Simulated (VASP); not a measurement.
A run of VASP 6.6.1 is set up as follows.

File INCAR:

```
SYSTEM = N
ALGO     = Normal         ! electronic algorithm
EDIFF    = 1E-6           ! SCF threshold, eV
ENCUT    = 1000           ! plane-wave cutoff, eV
GGA      = PE             ! functional
GGA_COMPAT= .False.      
ISIF     = 2              ! what is computed and relaxed
ISMEAR   = -1             ! smearing method
LASPH    = .True.         ! aspherical terms in the spheres
LCHARG   = .False.        ! write CHGCAR
LREAL    = Auto         
LWAVE    = .False.        ! write WAVECAR
NBANDS   = 54             ! bands
NELM     = 120            ! most SCF steps
PREC     = Accurate       ! precision mode
SIGMA    = 0.05           ! smearing width, eV
```

KPOINTS

```
k-points
0
Gamma
  1 1 1
  0 0 0
```

POSCAR

```
N
1.0
    7.4745810000      0.0000000000      0.0000000000
    0.0000000000      7.4745810000      0.0000000000
    0.0000000000      0.0000000000      7.4745810000
N
16
Direct
    0.1938436415      0.4424060693      0.9307277558
    0.1601695132      0.4339775032      1.0714312949
    0.4056013307      0.4016813785      0.4457774958
    0.4135215071      0.2529372549      0.4734981131
    0.6008497332      0.7738092610      0.7779165147
    0.7489650590      0.7510655112      0.8262001576
    0.4072469079      0.7980112865      0.1468042155
    0.5510810573      0.8211028819      0.1711534065
    0.1345493480      0.7069693940      0.6619501481
    0.2837884826      0.6940322140      0.6456415416
   -0.0474541650      0.8705370910      0.2694732989
   -0.1241541165      0.9269415904      0.3804761765
    0.6002075568      0.2450170785      0.9467018954
    0.6973233684      0.1364892561      0.9263395500
    0.7723777426      0.4338972312      0.3218641955
    0.9184461310      0.4469013046      0.2927923318
```

Potentials or basis: VASP PAW PBE potentials, release 64 (N_h).

Command:

```console
$ cat potpaw_PBE.64/N_h/POTCAR > POTCAR
$ mpirun -np 1 vasp_gam > vasp.out
```

Q: Estimate the largest force.

A: 8.621 eV/Å.

Q: Predict the pressure.

A: -0.5 GPa.

Forces on the atoms (eV/Å):
```
N    0.598 -0.061 -2.829
N    0.095 -0.275  2.350
N    0.135 -3.931  0.614
N   -0.266  3.710 -0.651
N    8.185 -1.036  2.499
N   -7.670  0.944 -2.574
N    0.177  0.067  0.140
N   -0.483 -0.073  0.100
N    3.142 -0.093 -0.454
N   -3.587  0.323  0.088
N    0.793 -0.457 -1.013
N   -0.618  0.600  1.057
N   -0.324  0.384  0.045
N    0.373 -0.139 -0.032
N    1.983  0.154 -0.514
N   -2.534 -0.117  1.175
```

Caveat: the k points lie up to 0.84 Å⁻¹ apart, too coarse for converged energies, forces and pressures.

Timing: the PBE single point behind this (16 atoms in its input) took 2.9 min on one MPI rank of Intel Xeon Platinum 8375C (Ice Lake). The host was shared, so the time is rough.
